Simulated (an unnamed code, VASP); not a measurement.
**Hf in VASP and in the unnamed code**

```
CELL_PARAMETERS angstrom
3.15867 0.00000 0.00000
-1.57934 2.73549 0.00000
0.00000 0.00000 5.00008
ATOMIC_POSITIONS crystal
Hf 0.33333 0.66667 0.25000
Hf 0.66667 0.33333 0.75000
```

Alike in both runs: task single point; functional PBEsol; k mesh 18 × 18 × 8; occupations gaussian, width 0.1 eV; no spin polarisation.

```csv
,VASP,unnamed code
version,VASP 6.6.1,unnamed code
potentials or method,"VASP PAW PBE potentials, release 64 (Hf_pv)","scalar-relativistic, plane waves, PAW"
plane-wave cutoff (eV),520,420
valence electrons in the cell,20,52
```

|  | VASP | unnamed code | unnamed code less VASP |
| --- | --- | --- | --- |
| gap on the k mesh at the Fermi level (eV) | none | none | - |
| pressure (GPa) | -0.3 | 0.0 | +0.32 |
| traceless stress, the component that is largest in VASP (GPa) | -0.06 | 0.01 | +0.071 |

VASP's potentials were made for PBE, not for PBEsol. A gap of «none» marks a metal or a gap that the smearing closes. VASP's potentials hold 20 valence electrons a cell and the unnamed code's 52, so a difference there can come from the potentials and not from the codes.

Neither program's run includes spin-orbit coupling.

Time and hardware:

- unnamed code: 58 s of wall time on 1 thread of an AMD EPYC 7R43 (Zen 3), started by `dft run input.yaml --threads 1 --pin off --max-ram 2560MiB --backend cpu --events-out ev --progress --plain --runs-dir out`.

Each time is that of a single run on a host shared with other jobs, which can slow it. A run may also have computed things that aren't shown. The unnamed code was a development build. These times show the scale of the cost.
